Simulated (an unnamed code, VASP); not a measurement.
## Ir: VASP beside the unnamed code

Contents of INCAR:

```
SYSTEM = Ir
ALGO = Normal
EDIFF = 1E-6
ENCUT = 500
GGA = PE
GGA_COMPAT = .False.
ISIF = 2
ISMEAR = -1
LASPH = .True.
LCHARG = .False.
LREAL = .False.
LWAVE = .False.
NBANDS = 10
NELM = 120
PREC = Accurate
SIGMA = 0.05
```

KPOINTS

```
k-points
0
Gamma
  12 12 12
  0 0 0
```

File POSCAR:

```
Ir
1.0
    0.0000000000      1.9156000000      1.9156000000
    1.8772880000      0.0000000000      1.9156000000
    1.8772880000      1.9156000000      0.0000000000
Ir
1
Direct
    0.0000000000      0.0000000000      0.0000000000
```

input.yaml

```yaml
crystal:
  lattice:
    - [0.0, 1.9156, 1.9156]
    - [1.877288, 0.0, 1.9156]
    - [1.877288, 1.9156, 0.0]
  atoms:
    - { symbol: Ir, position: [0.0, 0.0, 0.0] }
kpoints:
  mp_grid: { grid: [12, 12, 12] }
scf:
  occupations: { method: fermi_dirac, width: 0.05 }
hamiltonian:
  xc: pbe
  pseudopotentials: { kind: all_electron, lapw: { basis_error: 0.001 } }
output:
  forces: true
  stress: true
  eigenvalues: true
```

Change from the starting cell: strain = -0.02.

Alike in both runs: task single point; functional PBE; k mesh 12 × 12 × 12; occupations fermi-dirac, width 0.05 eV; no spin polarisation.

|  | VASP | unnamed code |
| --- | --- | --- |
| version | VASP 6.6.1 | unnamed code |
| potentials or method | VASP PAW PBE potentials, release 64 (Ir), cutoff 500 eV | all-electron LAPW, scalar-relativistic |

```tsv
	VASP	unnamed code	unnamed code less VASP
gap on the k mesh at the Fermi level (eV)	none	none	-
pressure (GPa)	20.6	19.7	-0.82
traceless stress, the component that is largest in VASP (GPa)	5.72	5.72	-0.001
```

A gap of «none» marks a metal or a gap that the smearing closes. The unnamed code ran all-electron here, and VASP with PAW potentials.

Spin-orbit coupling is off throughout.

Cost of the runs:

|  | VASP | unnamed code |
| --- | --- | --- |
| wall time | not given | 15 s |
| run on | 1 core | 1 thread |
| processor | AMD EPYC 7R13 | Arm Neoverse V2 |
| launch command | `mpirun -np 1 vasp_std > vasp.out` | `dft run input.yaml --threads 1 --pin off --max-ram 3072MiB --backend cpu --events-out ev --progress --plain --runs-dir out` |

Each time is that of a single run on a shared host, so it is rough. A time includes anything else that the run computed. The unnamed code was a development build. These times show the scale of the cost.
